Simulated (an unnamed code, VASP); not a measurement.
**NaYbF3 in VASP and in the unnamed code**

```
Na Yb F
1.0
     4.11729    0.00000    0.00000
     0.00000    4.11729    0.00000
     0.00000    0.00000    4.11729
Na Yb F
1 1 3
Cartesian
  2.0586 2.0586 2.0586
  0.0000 0.0000 0.0000
  0.0000 2.0586 2.0586
  2.0586 0.0000 2.0586
  2.0586 2.0586 0.0000
```

Alike in both runs: task single point; functional PBE; k mesh 10 × 10 × 10; occupations gaussian, width 0.1 eV; no spin polarisation.

```csv
,VASP,unnamed code
version,VASP 6.6.1,unnamed code
potentials or method,"VASP PAW PBE potentials, release 64 (Na_pv, Yb, F)","scalar-relativistic, plane waves, PAW"
plane-wave cutoff (eV),520,420
valence electrons in the cell,52,54
```

The unnamed code gave:

| Quantity | Value |
| --- | --- |
| gap on the k mesh at the Fermi level (eV) | none |
| pressure (GPa) | 0.0 |

Task: Estimate VASP's values.

Result: gap on the k mesh at the Fermi level (eV): none; pressure (GPa): 0.4.

A gap of «none» marks a metal or a gap that the smearing closes. The functional is the same, so the differences come from potentials, cutoffs and numerics. VASP's potentials hold 52 valence electrons a cell and the unnamed code's 54, so a difference there can come from the potentials and not from the codes.

Spin-orbit coupling is off throughout.

Run times:

- unnamed code: 67 s of wall time on 1 thread of an Arm Neoverse N1, started by `dft run input.yaml --threads 1 --pin off --max-ram 2048MiB --backend cpu --events-out ev --progress --plain --runs-dir out`.

Each run was timed once on a shared host, so it is rough. A time includes anything else that the run computed. The unnamed code was a development build. These times show the scale of the cost.
